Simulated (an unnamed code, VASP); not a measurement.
**Two plane-wave programs on Pt**

```
CELL_PARAMETERS angstrom
2.70819 0.00000 0.00000
-1.35410 2.34536 0.00000
0.00000 0.00000 4.67740
ATOMIC_POSITIONS crystal
Pt 0.68698 0.37397 0.75000
Pt 0.31302 0.62603 0.25000
```

Change from the starting cell: mode 1 frozen in at +0.000 Å and mode 2 at +0.095 Å (largest displacements).

Alike in both runs: task single point; functional LDA; k mesh 18 × 18 × 10; occupations gaussian, width 0.15 eV; no spin polarisation.

```csv
,VASP,unnamed code
version,VASP 6.6.1,unnamed code
potentials or method,"VASP PAW LDA potentials, release 64 (Pt_sv_GW)","scalar-relativistic, plane waves, PAW"
plane-wave cutoff (eV),570,420
valence electrons in the cell,36,36
```

VASP gave:

```
gap on the k mesh at the Fermi level (eV)                     : none
pressure (GPa)                                                : -0.1
traceless stress, the component that is largest in VASP (GPa) : 0.09
rms of the force components (eV/Å)                            : 0.062
```

Q: What did the unnamed code give for the same quantities?

A: gap on the k mesh at the Fermi level (eV): none; pressure (GPa): 0.3; traceless stress, the component that is largest in VASP (GPa): -0.15; rms of the force components (eV/Å): 0.069.

LDA's correlation is that of Perdew and Zunger in VASP and of Perdew and Wang (1992) in the unnamed code. Atom by atom the forces differ by 0.007 eV/Å (rms over components). A gap of «none» marks a metal or a gap that the smearing closes.

Neither program's run includes spin-orbit coupling.

Time and hardware:

- unnamed code: 10 s of wall time on 1 thread of an AMD EPYC 7R43 (Zen 3), started by `dft run input.yaml --threads 1 --pin off --max-ram 2048MiB --backend cpu --events-out ev --progress --plain --runs-dir out`.

Each run was timed once on a host shared with other jobs, which can slow it. A run may also have computed things that aren't shown. The unnamed code was a development build. These times show the scale of the cost.
